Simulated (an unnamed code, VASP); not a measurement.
**One calculation of Br, two programs**

Contents of INCAR:

```
SYSTEM = Br
  PREC = Accurate
  ENCUT = 520
  EDIFF = 1E-6
  ISMEAR = 0
  SIGMA = 0.15
  LREAL = .FALSE.
  LASPH = .TRUE.
  NELM = 100
  ALGO = Normal
  ISIF = 2
  LWAVE = .FALSE.
  LCHARG = .FALSE.
  GGA = PE
  IVDW = 12
  NBANDS = 10
```

Contents of KPOINTS:

```
Automatic mesh
0
G
  22 22 22
  0 0 0
```

POSCAR

```
Br
1.0
   -1.3078947783      1.4027655862      3.4348917603
    1.4027655862     -1.3078947783      3.4348917603
    1.3458528376      1.3458528376     -3.3969337009
Br
1
Direct
    0.0000000000      0.0000000000      0.0000000000
```

Input for the unnamed code:

```yaml
crystal:
  lattice:
    - [-1.3078947783, 1.4027655862, 3.4348917603]
    - [1.4027655862, -1.3078947783, 3.4348917603]
    - [1.3458528376, 1.3458528376, -3.3969337009]
  atoms:
    - { symbol: Br, position: [0.0, 0.0, 0.0] }
basis:
  ecutwfc: 420
kpoints:
  mp_grid: { grid: [22, 22, 22] }
hamiltonian:
  xc: pbe
  dispersion: d3bj
scf:
  occupations: { method: gaussian, width: 0.15 }
output:
  forces: true
  stress: true
  eigenvalues: true
```

Change from the starting cell: equal engineering shear yz, xz and xy +0.0267, equal normal strain along x, y and z -0.0333.

Alike in both runs: task single point; functional PBE; dispersion D3(BJ); k mesh 22 × 22 × 22; occupations gaussian, width 0.15 eV; no spin polarisation.

```csv
,VASP,unnamed code
version,VASP 6.6.1,unnamed code
potentials or method,"VASP PAW PBE potentials, release 64 (Br)","scalar-relativistic, plane waves, PAW"
plane-wave cutoff (eV),520,420
valence electrons in the cell,7,7
```

The unnamed code gave:

* gap on the k mesh at the Fermi level (eV): none
* pressure (GPa): 4.8
* traceless stress, the component that is largest in VASP (GPa): -4.00

**Question.** Estimate VASP's values.

**Answer.** gap on the k mesh at the Fermi level (eV): none; pressure (GPa): 4.8; traceless stress, the component that is largest in VASP (GPa): -4.02.

A gap of «none» marks a metal or a gap that the smearing closes.

How long it took:

|  | unnamed code | VASP |
| --- | --- | --- |
| wall time | 16 s | not given |
| run on | 1 thread | 1 core |
| processor | Intel Xeon 6975P-C (Granite Rapids) | Intel Xeon 8259CL |
| launch command | `dft run input.yaml --threads 1 --pin off --max-ram 2048MiB --backend cpu --events-out ev --progress --plain --runs-dir out` | `mpirun -np 1 vasp_std > vasp.out` |

Each run was timed once on a shared host, so it is rough. A time includes anything else that the run computed. The unnamed code was a development build. These times show the scale of the cost.
